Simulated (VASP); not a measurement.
ThH: single point with PBEsol

ThH:

```
CELL_PARAMETERS angstrom
0.00000 2.55804 2.55804
2.55804 0.00000 2.55804
2.55804 2.55804 0.00000
ATOMIC_POSITIONS crystal
Th 0.50000 0.50000 0.50000
H 0.00000 0.00000 0.00000
```

| Quantity | Value |
| --- | --- |
| Program | VASP 6.6.1 |
| Task | single point |
| Functional | PBEsol |
| Potentials or basis | VASP PAW PBE potentials, release 64 (Th, H) |
| Cutoff | 500 eV |
| k mesh | 10 × 10 × 10 |
| Occupations | gaussian, width 0.05 eV |
| Spin | no spin polarisation |
| Dipole correction | no |
| Further INCAR settings | ALGO = Normal; EDIFF = 1e-06; NBANDS = 14 |

```
Pressure               : 0.0 GPa
Band gap on the k mesh : zero (an odd number of electrons rules out a gap without spin polarisation)
```

Levels at points of the mesh, in eV from the Fermi level:
| k point | band 4 | band 5 | band 6 | band 7 | band 8 | band 9 |
| --- | --- | --- | --- | --- | --- | --- |
| (0.00, 0.00, 0.00) | -16.68 | -7.67 | 0.47 | 0.81 | 0.81 | 0.81 |
| (0.50, 0.00, 0.00) | -16.95 | -3.76 | -3.46 | 0.15 | 0.15 | 1.35 |
| (0.50, 0.50, 0.00) | -17.48 | -7.03 | -2.67 | 1.82 | 1.82 | 1.93 |

It took 19 s on 1 thread of AMD EPYC 7R13 Processor (Zen 3), with other jobs on the host, peak memory 0.15 GiB.

Caveat: the PAW data sets were made with another functional, which shifts forces and pressure a little; spin-orbit coupling is left out, which moves the levels of the heavy elements; an odd number of electrons without spin polarisation forces a metal; a magnetic or distorted state may lie lower.
